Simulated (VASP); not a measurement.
Wanted: the native input for a VASP 6.6.1 run.

```yaml
Task: single point
Functional: PBE
Potentials_or_basis: VASP PAW PBE potentials, release 64 (In_d, Ru_pv)
Cutoff: 520 eV
k_mesh: 6 × 4 × 4
Occupations: gaussian, width 0.1 eV
Spin: no spin polarisation
Dipole_correction: no
Further_INCAR_settings: ALGO = Fast; EDIFF = 1e-07; NBANDS = 50
```

The structure of InRu2 lies in POSCAR:

```
InRu2
1.0
    2.8035464154     -0.0356785352     -0.0031811474
    0.0779079146      6.3682294464     -0.1541528945
    0.0292546075      1.4326013653      5.5832917637
In Ru
2 4
Direct
    0.4998875487      0.5000013639      0.2500264448
    0.5001124513      0.4999986361      0.7499735552
   -0.0003097228      0.1619176943      0.5849684515
   -0.0000591466      0.1619441653      0.0849657161
    1.0003097228      0.8380823057      0.4150315485
    1.0000591466      0.8380558347      0.9150342839
```

The input as run:

INCAR

```
PREC = Accurate
ENCUT = 520
EDIFF = 1E-7
ISMEAR = 0
SIGMA = 0.1
LREAL = F
LASPH = T
NELM = 80
ALGO = Fast
ISIF = 2
LWAVE = F
LCHARG = F
GGA = PE
NBANDS = 50
```

KPOINTS

```
Automatic mesh
0
Gamma
  6 4 4
```

Potentials or basis: VASP PAW PBE potentials, release 64 (In_d, Ru_pv).

Run with:

```sh
$ cat potpaw_PBE.64/In_d/POTCAR potpaw_PBE.64/Ru_pv/POTCAR > POTCAR
$ mpirun -np 1 vasp_std > vasp.out
```

It gave:

```json
{"Pressure": "0.1 GPa", "Band gap on the k mesh": "zero (band 41 reaches 12.18 eV, above the bottom of band 42 at 10.57 eV)"}
```

Caveat: the k points lie up to 0.37 Å⁻¹ apart; spin-orbit coupling is left out, which moves the levels of the heavy elements.

Run time: 7.2 min on 1 thread of Intel(R) Xeon(R) Platinum 8488C (Sapphire Rapids), with other jobs on the host, peak memory 0.35 GiB.
